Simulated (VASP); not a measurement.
A run of VASP 6.6.1:

The input INCAR:

```
  PREC = Accurate
  ENCUT = 600
  EDIFF = 1E-6
  ISMEAR = 0
  SIGMA = 0.1
  LREAL = F
  LASPH = T
  NELM = 80
  ALGO = Normal
  ISIF = 3
  LWAVE = F
  LCHARG = F
  GGA = PE
  IBRION = 2
  NSW = 90
  EDIFFG = -0.025
```

KPOINTS

```
regular mesh
0
Gamma
  6 6 8
```

File POSCAR:

```
Ti4Al4H
1.0
    5.6551801998      0.0000000000      0.0000000000
    0.0000000000      5.6551801998      0.0000000000
    0.0000000000      0.0000000000      4.1051446173
Ti Al H
4 4 1
Direct
    0.2482163401      0.2482163401      0.5000000000
    0.2482163401      0.7517836599      0.5000000000
    0.7517836599      0.2482163401      0.5000000000
    0.7517836599      0.7517836599      0.5000000000
    0.0000000000      0.5000000000      0.0000000000
    0.0000000000      0.0000000000      0.0000000000
    0.5000000000      0.5000000000      0.0000000000
    0.5000000000      0.0000000000      0.0000000000
    0.5000000000      0.5000000000      0.5000000000
```

Potentials or basis: VASP PAW PBE potentials, release 64 (Ti_sv, Al, H).

Launch:

```bash
$ cat potpaw_PBE.64/Ti_sv/POTCAR potpaw_PBE.64/Al/POTCAR potpaw_PBE.64/H/POTCAR > POTCAR
$ mpirun -np 1 vasp_std > vasp.out
```

Hardware: 1 thread of Intel(R) Xeon(R) Platinum 8488C (Sapphire Rapids), on a shared host.

Q: Estimate the wall time of this run.

A: Run time: 8.2 min on 1 thread of Intel(R) Xeon(R) Platinum 8488C (Sapphire Rapids) (shared host), peak memory 0.43 GiB. Counts: scf iterations 22, k points 50, ion steps 2.
